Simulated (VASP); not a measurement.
# Te (Im-3m) in VASP: notebook

Runs on Te. Level: PBE. Tasks: electric field gradients.

Program: VASP 6.6.1. These are calculated values, not measurements. Logs are shortened: lines on timing, memory, paths and dates and some standing lists are left out, and cuts for length are marked.

### 1 The cell of the first run

The structure is cubic, space group Im-3m (No. 229). The conventional cell has a = 3.774 Å, b = 3.774 Å, c = 3.774 Å, α = 90.00°, β = 90.00°, γ = 90.00°. Te (site symmetry m-3m) has 14 Te at 3.27 to 3.77 Å within 4.3 Å.

### 2 Electric field gradients, PBE (volume scaled by 0.9405)

Contents of INCAR:

```
SYSTEM = Te
PREC = Accurate ; ENCUT = 520
EDIFF = 1E-8 ; ISMEAR = -1
SIGMA = 0.05 ; LREAL = .FALSE.
LASPH = .TRUE. ; NELM = 100
ALGO = Normal ; ISIF = 2
LWAVE = .FALSE. ; LCHARG = .FALSE.
GGA = PE ; LEFG = .TRUE.
NBANDS = 9
```

Contents of KPOINTS:

```
regular mesh
0
G
  14 14 14
  0 0 0
```

Contents of POSCAR:

```
Te
1.0
   -1.8872151528      1.8872151528      1.8872151528
    1.8872151528     -1.8872151528      1.8872151528
    1.8872151528      1.8872151528     -1.8872151528
Te
1
Direct
    0.0000000000      0.0000000000      0.0000000000
```

Potentials or basis: VASP PAW PBE potentials, release 64 (Te).

Started as:

```
cat potpaw_PBE.64/Te/POTCAR > POTCAR
mpirun -np 1 vasp_std > vasp.out
```

OUTCAR:

```text
SYSTEM = Te
   PREC = Accurate
   ENCUT = 520
   EDIFF = 1E-8
   ISMEAR = -1
   LREAL = .FALSE.
   LASPH = .TRUE.
   NELM = 100
   ISIF = 2
   GGA = PE

 ion  position               nearest neighbor table
   1  0.000  0.000  0.000-

  LATTYP: Found a body centered cubic cell.
 ALAT       =     3.7744303056

  Lattice vectors:

 A1 = (  -1.8872151528,   1.8872151528,   1.8872151528)
 A2 = (   1.8872151528,  -1.8872151528,   1.8872151528)
 A3 = (   1.8872151528,   1.8872151528,  -1.8872151528)

Analysis of symmetry for initial positions (statically):
=====================================================================
 Subroutine PRICEL returns:
 Original cell was already a primitive cell.

 Routine SETGRP: Setting up the symmetry group for a
 body centered cubic supercell.

 Subroutine GETGRP returns: Found 48 space group operations
 (whereof 48 operations were pure point group operations)
 out of a pool of 48 trial point group operations.

The static configuration has the point symmetry O_h .

Analysis of symmetry for dynamics (positions and initial velocities):
=====================================================================
 Subroutine PRICEL returns:
 Original cell was already a primitive cell.

 Routine SETGRP: Setting up the symmetry group for a
 body centered cubic supercell.

 Subroutine GETGRP returns: Found 48 space group operations
 (whereof 48 operations were pure point group operations)
 out of a pool of 48 trial point group operations.

The dynamic configuration has the point symmetry O_h .

 Subroutine INISYM returns: Found 48 space group operations
 (whereof 48 operations are pure point group operations),
 and found     1 'primitive' translations

----------------------------------------------------------------------------------------

                                     Primitive cell

  volume of cell :      26.8859

  direct lattice vectors                    reciprocal lattice vectors
    -1.887215153  1.887215153  1.887215153     0.000000000  0.264940645  0.264940645
     1.887215153 -1.887215153  1.887215153     0.264940645  0.000000000  0.264940645
     1.887215153  1.887215153 -1.887215153     0.264940645  0.264940645  0.000000000

  length of vectors
     3.268752529  3.268752529  3.268752529     0.374682654  0.374682654  0.374682654

  position of ions in fractional coordinates (direct lattice)
     0.000000000  0.000000000  0.000000000

  ion indices of the primitive-cell ions
   primitive index   ion index
                 1           1

----------------------------------------------------------------------------------------

 KPOINTS: regular mesh

Automatic generation of k-mesh.
 Grid dimensions read from file:
 generate k-points for:   14   14   14

 Generating k-lattice:

  Cartesian coordinates                     Fractional coordinates (reciprocal lattice)
     0.000000000  0.018924332  0.018924332     0.071428571  0.000000000  0.000000000
     0.018924332  0.000000000  0.018924332     0.000000000  0.071428571  0.000000000
     0.018924332  0.018924332  0.000000000     0.000000000  0.000000000  0.071428571

  Length of vectors
     0.026763047  0.026763047  0.026763047

  Shift w.r.t. Gamma in fractional coordinates (k-lattice)
     0.000000000  0.000000000  0.000000000

 Subroutine IBZKPT returns following result:
 ===========================================

 Found    104 irreducible k-points:

 Following reciprocal coordinates:
            Coordinates               Weight
  0.000000  0.000000  0.000000      1.000000
  0.071429  0.000000  0.000000     12.000000
  0.142857  0.000000  0.000000     12.000000
  0.214286  0.000000  0.000000     12.000000
  0.285714  0.000000  0.000000     12.000000
  0.357143  0.000000  0.000000     12.000000
[... 16 lines left out ...]
  0.285714  0.285714  0.000000     24.000000
  0.357143  0.285714  0.000000     24.000000
 [... further k-points ...]
   k-points           NKPTS =    104   k-points in BZ     NKDIM =    104   number of bands    NBANDS=      9
   number of dos      NEDOS =    301   number of ions     NIONS =      1
   total plane-waves  NPLWV =  13824
   dimension x,y,z NGX =    24 NGY =   24 NGZ =   24
   dimension x,y,z NGXF=    48 NGYF=   48 NGZF=   48
   ions per type =               1
   NGX,Y,Z   is equivalent  to a cutoff of  12.21, 12.21, 12.21 a.u.
   NGXF,Y,Z  is equivalent  to a cutoff of  24.41, 24.41, 24.41 a.u.
 SYSTEM =  Te
   PREC   = accura    normal or accurate (medium, high low for compatibility)
   ISTART =      0    job   : 0-new  1-cont  2-samecut
   ICHARG =      2    charge: 1-file 2-atom 10-const
   ISPIN  =      1    spin polarized calculation?
   LNONCOLLINEAR =      F non collinear calculations
   LSORBIT =      F    spin-orbit coupling
   LASPH  =      T    aspherical Exc in radial PAW
   ENCUT  =  520.0 eV  38.22 Ry    6.18 a.u.   6.08  6.08  6.08*2*pi/ulx,y,z
   NELM   =    100;   NELMIN=  2; NELMDL= -5     # of ELM steps
   EDIFF  = 0.1E-07   stopping-criterion for ELM
   LREAL  =      F    real-space projection
   EDIFFG = 0.1E-06   stopping-criterion for IOM
   NSW    =      0    number of steps for IOM
   IBRION =     -1    ionic relax: 0-MD 1-quasi-New 2-CG
   NFREE  =      0    steps in history (QN), initial steepest desc. (CG)
   ISIF   =      2    stress and relaxation
   ISYM   =      2    0-nonsym 1-usesym 2-fastsym
   POTIM  = 0.5000    time-step for ionic-motion
   TEBEG  =    0.0;   TEEND  =   0.0 temperature during run
   PSTRESS=    0.0 pullay stress
   NELECT =       6.0000    total number of electrons
   NUPDOWN=      -1.0000    fix difference up-down
   EMIN   =  10.00;   EMAX   =-10.00  energy-range for DOS
   EFERMI =   0.00;   METHOD = LEGACY
   ISMEAR =    -1;   SIGMA  =   0.05  broadening in eV -4-tet -1-fermi 0-gaus
   EFERMI_NEDOS =   21; number of points for ismear=-14 and -15
   IALGO  =     38    algorithm
   IMIX   =      4    mixing-type and parameters
     AMIX     =   0.40;   BMIX     =  1.00
     AMIX_MAG =   1.60;   BMIX_MAG =  1.00
  volume/ion in A,a.u.               =      26.89       181.43
  Fermi-wavevector in a.u.,A,eV,Ry     =   0.993003  1.876503 13.416089  0.986055
  Thomas-Fermi vector in A             =   2.124854
   LORBIT       =      0    0 simple, 1 ext, 2 COOP (PROOUT), +10 PAW based schemes
   GGA     = PE    functional components
   LHFCALC =     F    Hartree Fock is set to
   AEXX    =    0.0000 exact exchange contribution
   IVDW    =     0    specifies the selected vdW correction
   LEPSILON=     F    determine dielectric tensor
   LRPA    =     F    only Hartree local field effects (RPA)
 non-spin polarized calculation
  energy-cutoff  :      520.00
  volume of cell :       26.89
 maximum number of plane-waves:       736
   NGX = 13   NGY = 13   NGZ = 13

 number of electron       5.9999999 magnetization

 Free energy of the ion-electron system (eV)
  ---------------------------------------------------
  ext. energy  EPLUGINS =         0.00000000
  ---------------------------------------------------
  free energy    TOTEN  =        -2.81893213 eV

  energy without entropy =       -2.81297822  energy(sigma->0) =       -2.81595517

 E-fermi :   8.6188     XC(G=0): -10.3346

 val. band max:        8.5865011412   @ k =   0.3571   0.0714   0.0000
 cond. band min:       8.6214701117   @ k =  -0.3571   0.5000   0.2143
 fundamental gap:      0.0349689705
 Fermi energy:         8.6188213811

 k-point     1 :       0.0000    0.0000    0.0000
  band No.  band energies     occupation
      1      -5.6717      2.00000
      2      11.9525      0.00000
      3      11.9525      0.00000
      4      11.9525      0.00000
      5      18.6628      0.00000
      6      18.6628      0.00000
      7      18.6628      0.00000
      8      19.1845      0.00000
      9      20.5440      0.00000

 k-point     2 :       0.0714    0.0000    0.0000
  band No.  band energies     occupation
      1      -5.5727      2.00000
      2      11.2407      0.00000
      3      11.6881      0.00000
      4      11.8972      0.00000
      5      18.1078      0.00000
      6      18.1245      0.00000
      7      19.0856      0.00000
      8      19.7061      0.00000
      9      19.9431      0.00000
[... 253 lines left out ...]
 k-point    24 :       0.3571    0.2857    0.0000
  band No.  band energies     occupation
      1      -1.7456      2.00000
      2       3.6065      2.00000
      3       4.6554      2.00000
      4       9.6208      0.00000
      5      16.3263      0.00000
      6      18.7253      0.00000
      7      19.6001      0.00000
      8      22.7912      0.00000
      9      24.8651      0.00000

 [... further k-points ...]

------------------------ aborting loop because EDIFF is reached ----------------------------------------

  FORCE on cell =-STRESS in cart. coord.  units (eV):
  Direction    XX          YY          ZZ          XY          YZ          ZX
  --------------------------------------------------------------------------------------
  -------------------------------------------------------------------------------------
  Total        0.6417512      0.6417512      0.6417512      0.0000000     -0.0000000     -0.0000000
  in kB       38.2430923     38.2430923     38.2430923      0.0000000     -0.0000000     -0.0000000
  external PRESSURE =      38.2430923 kB  Pullay stress =       0.0000000 kB

 VOLUME and BASIS-vectors are now :
 -----------------------------------------------------------------------------
  energy-cutoff  :      520.00
  volume of cell :       26.89
      direct lattice vectors                 reciprocal lattice vectors
    -1.887215153  1.887215153  1.887215153     0.000000000  0.264940645  0.264940645
     1.887215153 -1.887215153  1.887215153     0.264940645  0.000000000  0.264940645
     1.887215153  1.887215153 -1.887215153     0.264940645  0.264940645  0.000000000

 POSITION                                       TOTAL-FORCE (eV/Angst)
 -----------------------------------------------------------------------------------
      0.00000      0.00000      0.00000         0.000000      0.000000     -0.000000
 -----------------------------------------------------------------------------------
    total drift:                                0.000000     -0.000000      0.000000

  FREE ENERGIE OF THE ION-ELECTRON SYSTEM (eV)
  ---------------------------------------------------
  free  energy   TOTEN  =        -2.8189321279 eV

  energy  without entropy=       -2.8129782165  energy(sigma->0) =       -2.81595517

 Electric field gradients (V/A^2)
---------------------------------------------------------------------
 ion       V_xx      V_yy      V_zz      V_xy      V_xz      V_yz
---------------------------------------------------------------------
   1      -0.000     0.000     0.000    -0.000    -0.000    -0.000
---------------------------------------------------------------------

 Electric field gradients after diagonalization (V/A^2)
 (convention: |V_zz| > |V_xx| > |V_yy|)
----------------------------------------------------------------------
 ion       V_xx      V_yy      V_zz     asymmetry (V_yy - V_xx)/ V_zz
----------------------------------------------------------------------
   1       0.000     0.000    -0.000       0.000
----------------------------------------------------------------------

           NMR quadrupolar parameters

 Cq : quadrupolar parameter    Cq=e*Q*V_zz/h
 eta: asymmetry parameters     (V_yy - V_xx)/ V_zz
 Q  : nuclear electric quadrupole moment in mb (millibarn)
----------------------------------------------------------------------
 ion       Cq(MHz)       eta       Q (mb)
----------------------------------------------------------------------
   1      -0.000       0.000       1.000
----------------------------------------------------------------------
```

Wall time 6.1 s (1 thread of Intel Xeon 6975P-C (Granite Rapids), shared host); peak memory 0.15 GiB.

Results:

* Free energy: -2.8189 eV
* Pressure: 3.8 GPa
* Band gap on the k mesh: zero (band 3 reaches 11.95 eV, above the bottom of band 4 at 5.51 eV)

Caveat: without QUAD_EFG the Cq values of the log hold for a quadrupole moment of 1 mb, not for the nuclei; spin-orbit coupling is left out, which moves the levels of the heavy elements.

### 3 Electric field gradients, PBE (volume scaled by 0.9405)

Contents of INCAR:

```
PREC = Accurate
ENCUT = 520
EDIFF = 1E-8
ISMEAR = -1
SIGMA = 0.05
LREAL = F
LASPH = T
NELM = 100
ALGO = Normal
ISIF = 2
LWAVE = F
LCHARG = F
GGA = PE
LEFG = T
NBANDS = 9
```

Contents of KPOINTS:

```
regular mesh
0
Gamma
  14 14 14
```

POSCAR is that of step 2.

Potentials or basis: VASP PAW PBE potentials, release 64 (Te).

Started as:

```
cat potpaw_PBE.64/Te/POTCAR > POTCAR
mpirun -np 1 vasp_std > vasp.out
```

OUTCAR:

```text
PREC = Accurate
   ENCUT = 520
   EDIFF = 1E-8
   ISMEAR = -1
   LREAL = F
   LASPH = T
   NELM = 100
   ISIF = 2
   GGA = PE

 ion  position               nearest neighbor table
   1  0.000  0.000  0.000-

  LATTYP: Found a body centered cubic cell.
 ALAT       =     3.7744303056

  Lattice vectors:

 A1 = (  -1.8872151528,   1.8872151528,   1.8872151528)
 A2 = (   1.8872151528,  -1.8872151528,   1.8872151528)
 A3 = (   1.8872151528,   1.8872151528,  -1.8872151528)

Analysis of symmetry for initial positions (statically):
=====================================================================
 Subroutine PRICEL returns:
 Original cell was already a primitive cell.

 Routine SETGRP: Setting up the symmetry group for a
 body centered cubic supercell.

 Subroutine GETGRP returns: Found 48 space group operations
 (whereof 48 operations were pure point group operations)
 out of a pool of 48 trial point group operations.

The static configuration has the point symmetry O_h .

Analysis of symmetry for dynamics (positions and initial velocities):
=====================================================================
 Subroutine PRICEL returns:
 Original cell was already a primitive cell.

 Routine SETGRP: Setting up the symmetry group for a
 body centered cubic supercell.

 Subroutine GETGRP returns: Found 48 space group operations
 (whereof 48 operations were pure point group operations)
 out of a pool of 48 trial point group operations.

[... 154 lines left out ...]
      1      -5.6717      2.00000
      2      11.9525      0.00000
      3      11.9525      0.00000
      4      11.9525      0.00000
      5      18.6628      0.00000
      6      18.6628      0.00000
      7      18.6628      0.00000
      8      19.1845      0.00000
      9      20.5440      0.00000
[... 265 lines left out ...]
 k-point    24 :       0.3571    0.2857    0.0000
  band No.  band energies     occupation
      1      -1.7456      2.00000
      2       3.6065      2.00000
      3       4.6554      2.00000
      4       9.6208      0.00000
      5      16.3263      0.00000
      6      18.7253      0.00000
      7      19.6001      0.00000
      8      22.7912      0.00000
      9      24.8651      0.00000

 [... further k-points ...]

------------------------ aborting loop because EDIFF is reached ----------------------------------------

  FORCE on cell =-STRESS in cart. coord.  units (eV):
  Direction    XX          YY          ZZ          XY          YZ          ZX
  --------------------------------------------------------------------------------------
  -------------------------------------------------------------------------------------
  Total        0.6417512      0.6417512      0.6417512      0.0000000     -0.0000000     -0.0000000
  in kB       38.2430923     38.2430923     38.2430923      0.0000000     -0.0000000     -0.0000000
  external PRESSURE =      38.2430923 kB  Pullay stress =       0.0000000 kB

 VOLUME and BASIS-vectors are now :
 -----------------------------------------------------------------------------
  energy-cutoff  :      520.00
  volume of cell :       26.89
      direct lattice vectors                 reciprocal lattice vectors
    -1.887215153  1.887215153  1.887215153     0.000000000  0.264940645  0.264940645
     1.887215153 -1.887215153  1.887215153     0.264940645  0.000000000  0.264940645
     1.887215153  1.887215153 -1.887215153     0.264940645  0.264940645  0.000000000

 POSITION                                       TOTAL-FORCE (eV/Angst)
 -----------------------------------------------------------------------------------
      0.00000      0.00000      0.00000         0.000000      0.000000     -0.000000
 -----------------------------------------------------------------------------------
    total drift:                                0.000000     -0.000000      0.000000

  FREE ENERGIE OF THE ION-ELECTRON SYSTEM (eV)
  ---------------------------------------------------
  free  energy   TOTEN  =        -2.8189321279 eV

  energy  without entropy=       -2.8129782165  energy(sigma->0) =       -2.81595517

 Electric field gradients (V/A^2)
---------------------------------------------------------------------
 ion       V_xx      V_yy      V_zz      V_xy      V_xz      V_yz
---------------------------------------------------------------------
   1      -0.000     0.000     0.000    -0.000    -0.000    -0.000
---------------------------------------------------------------------

 Electric field gradients after diagonalization (V/A^2)
 (convention: |V_zz| > |V_xx| > |V_yy|)
----------------------------------------------------------------------
 ion       V_xx      V_yy      V_zz     asymmetry (V_yy - V_xx)/ V_zz
----------------------------------------------------------------------
   1       0.000     0.000    -0.000       0.000
----------------------------------------------------------------------

           NMR quadrupolar parameters

 Cq : quadrupolar parameter    Cq=e*Q*V_zz/h
 eta: asymmetry parameters     (V_yy - V_xx)/ V_zz
 Q  : nuclear electric quadrupole moment in mb (millibarn)
----------------------------------------------------------------------
 ion       Cq(MHz)       eta       Q (mb)
----------------------------------------------------------------------
   1      -0.000       0.000       1.000
----------------------------------------------------------------------
```

OSZICAR:

```text
N       E                     dE             d eps       ncg     rms          rms(c)
DAV:   1     0.971506088461E+01    0.97151E+01   -0.23666E+03  1880   0.518E+02
DAV:   2    -0.250995197707E+01   -0.12225E+02   -0.11912E+02  2579   0.679E+01
DAV:   3    -0.281648401407E+01   -0.30653E+00   -0.29911E+00  2305   0.998E+00
DAV:   4    -0.281810318882E+01   -0.16192E-02   -0.16191E-02  2582   0.884E-01
DAV:   5    -0.281811227816E+01   -0.90893E-05   -0.90898E-05  2359   0.543E-02    0.737E+00
DAV:   6    -0.281834274700E+01   -0.23047E-03   -0.16811E-03  2274   0.225E-01    0.451E+00
DAV:   7    -0.281893207234E+01   -0.58933E-03   -0.38351E-03  2088   0.335E-01    0.158E-01
DAV:   8    -0.281893476666E+01   -0.26943E-05   -0.97206E-05  2143   0.622E-02    0.306E-02
DAV:   9    -0.281893314411E+01    0.16225E-05   -0.32688E-06  2614   0.114E-02    0.140E-02
DAV:  10    -0.281893249529E+01    0.64882E-06   -0.29775E-07  2216   0.312E-03    0.863E-03
DAV:  11    -0.281893209263E+01    0.40266E-06   -0.33469E-08  2559   0.134E-03    0.445E-04
DAV:  12    -0.281893211887E+01   -0.26234E-07   -0.55233E-10  1231   0.142E-04    0.203E-04
DAV:  13    -0.281893212788E+01   -0.90138E-08   -0.13993E-10  1087   0.823E-05
   1 F= -.28189321E+01 E0= -.28159552E+01  d E =-.595391E-02
```

Wall time 5.8 s (1 thread of Intel Xeon 6975P-C (Granite Rapids), shared host); peak memory 0.15 GiB.

Results:

- Free energy: -2.8189 eV
- Pressure: 3.8 GPa
- Band gap on the k mesh: zero (band 3 reaches 11.95 eV, above the bottom of band 4 at 5.51 eV)

Levels at points of the mesh, in eV from the Fermi level:
| k point | band 1 | band 2 | band 3 | band 4 | band 5 | band 6 |
| --- | --- | --- | --- | --- | --- | --- |
| (0.00, 0.00, 0.00) | -14.29 | 3.33 | 3.33 | 3.33 | 10.04 | 10.04 |
| (0.50, 0.00, 0.00) | -10.94 | -6.29 | 0.12 | 2.19 | 5.62 | 6.47 |
| (0.50, 0.50, 0.50) | -8.45 | -3.11 | -3.11 | -3.11 | 2.75 | 2.75 |

Caveat: without QUAD_EFG the Cq values of the log hold for a quadrupole moment of 1 mb, not for the nuclei; spin-orbit coupling is left out, which moves the levels of the heavy elements.

(Part 1 of 2 ends here.)
